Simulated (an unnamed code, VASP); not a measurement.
# Two plane-wave programs on Ti3WN4

```xyz
8
Lattice="4.2694 0.0000 0.0000 0.0000 4.2694 0.0000 0.0000 0.0000 4.2694" Properties=species:S:1:pos:R:3 pbc="T T T"
Ti    0.0000    0.0000    2.1347
Ti    2.1347    0.0000    0.0000
Ti    0.0000    2.1347    0.0000
W     2.1347    2.1347    2.1347
N     2.1347    2.1347    0.0000
N     0.0000    2.1347    2.1347
N     2.1347    0.0000    2.1347
N     0.0000    0.0000    0.0000
```

Alike in both runs: functional PBE; k mesh 4 × 4 × 4; occupations gaussian, width 0.1 eV; collinear spin.

The unnamed code relaxed the structure, and its values are those at the end. VASP's run is a single point on that final structure, the one shown.

```csv
,VASP,unnamed code
version,VASP 6.6.1,unnamed code
potentials or method,"VASP PAW PBE potentials, release 64 (Ti_sv, W_sv, N)","scalar-relativistic, plane waves, PAW"
plane-wave cutoff (eV),600,420
valence electrons in the cell,70,70
```

VASP gave:

```
gap on the k mesh at the Fermi level (eV) : none
pressure (GPa)                            : 0.6
net moment per atom (μB)                  : 0.00
```

Question: Which values does the unnamed code return?

Answer: gap on the k mesh at the Fermi level (eV): none; pressure (GPa): 0.0; net moment per atom (μB): 0.00.

A gap of «none» marks a metal or a gap that the smearing closes. The unnamed code's warnings: seeded moment not kept.

The k mesh is coarse, so the values compare programs but aren't converged. Neither program's run includes spin-orbit coupling.

How long it took:

- unnamed code: 154 s of wall time on 1 thread of an Arm Neoverse V1, started by `dft run input.yaml --threads 1 --pin off --max-ram 2560MiB --backend cpu --events-out ev --progress --plain --runs-dir out`.

Each time is that of a single run on a host shared with other jobs, which can slow it. The unnamed code's time covers its whole relaxation, of 8 steps. The unnamed code was a development build. These times show the scale of the cost.
